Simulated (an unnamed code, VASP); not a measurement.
## Ti3GePt in VASP and in the unnamed code

File INCAR:

```
SYSTEM = Ti3GePt
PREC = Accurate
ENCUT = 600
EDIFF = 1E-7
ISMEAR = 0
SIGMA = 0.1
LREAL = .FALSE.
LASPH = .TRUE.
NELM = 60
ALGO = Normal
ISIF = 3
LWAVE = .FALSE.
LCHARG = .FALSE.
GGA = PE
IBRION = 2
NSW = 90
EDIFFG = -0.04
```

File KPOINTS:

```
regular mesh
0
G
  4 4 4
  0 0 0
```

The input POSCAR:

```
Ti3GePt
1.0
    4.2190345900      0.0000000000      0.0000000000
    0.0000000000      4.2190345900      0.0000000000
    0.0000000000      0.0000000000      4.2190345900
Ti Ge Pt
3 1 1
Direct
    0.5000000000      0.0000000000      0.5000000000
    0.0000000000      0.5000000000      0.5000000000
    0.5000000000      0.5000000000      0.0000000000
    0.0000000000      0.0000000000      0.0000000000
    0.5000000000      0.5000000000      0.5000000000
```

Input for the unnamed code:

```yaml
crystal:
  lattice:
    - [4.21903459, 0.0, 0.0]
    - [0.0, 4.21903459, 0.0]
    - [0.0, 0.0, 4.21903459]
  atoms:
    - { symbol: Ti, position: [0.5, 0.0, 0.5] }
    - { symbol: Ti, position: [0.0, 0.5, 0.5] }
    - { symbol: Ti, position: [0.5, 0.5, 0.0] }
    - { symbol: Ge, position: [0.0, 0.0, 0.0] }
    - { symbol: Pt, position: [0.5, 0.5, 0.5] }
basis:
  ecutwfc: 420
kpoints:
  mp_grid: { grid: [4, 4, 4] }
hamiltonian:
  xc: pbe
scf:
  occupations: { method: gaussian, width: 0.1 }
  lower_state_search: "off"
output:
  forces: true
  stress: true
  eigenvalues: true
relax:
  adjacent_minimum: "off"
  f_tol: 0.04
  max_steps: 70
  cell: { stress_tol: 0.4 }
```

Change from the starting cell: species swapped into the Tm3PbC type (Pm-3m, No. 221).

Alike in both runs: task relaxation of cell and atoms; functional PBE; k mesh 4 × 4 × 4; occupations gaussian, width 0.1 eV; no spin polarisation.

|  | VASP | unnamed code |
| --- | --- | --- |
| version | VASP 6.6.1 | unnamed code |
| potentials or method | VASP PAW PBE potentials, release 64 (Ti_sv, Ge_d, Pt) | scalar-relativistic, plane waves, PAW |
| plane-wave cutoff (eV) | 600 | 420 |
| valence electrons in the cell | 60 | 68 |

The unnamed code gave:

```
gap on the k mesh at the Fermi level, each at its own relaxed structure (eV)  : none
relaxed volume (Å³/atom)                                                      : 21.82
relaxed length of the cell vector where the two differ most in proportion (Å) : 4.778
```

Question: Which values does VASP return?

Answer: gap on the k mesh at the Fermi level, each at its own relaxed structure (eV): none; relaxed volume (Å³/atom): 21.79; relaxed length of the cell vector where the two differ most in proportion (Å): 4.776.

A gap of «none» marks a metal or a gap that the smearing closes. VASP's potentials hold 60 valence electrons a cell and the unnamed code's 68, so a difference there can come from the potentials and not from the codes.

The k mesh is coarse, so the values compare programs but aren't converged. Neither program's run includes spin-orbit coupling. Noted on VASP's run: the volume moved by over 15 %.

Time and hardware:

- unnamed code: 21 s of wall time on 1 thread of an Intel Xeon Platinum 8488C (Sapphire Rapids), started by `dft run input.yaml --threads 1 --pin off --max-ram 2560MiB --backend cpu --events-out ev --progress --plain --runs-dir out`.

Each run was timed once on a host shared with other jobs, which can slow it. The unnamed code's time covers its whole relaxation, of 9 steps. The unnamed code was a development build. These times show the scale of the cost.
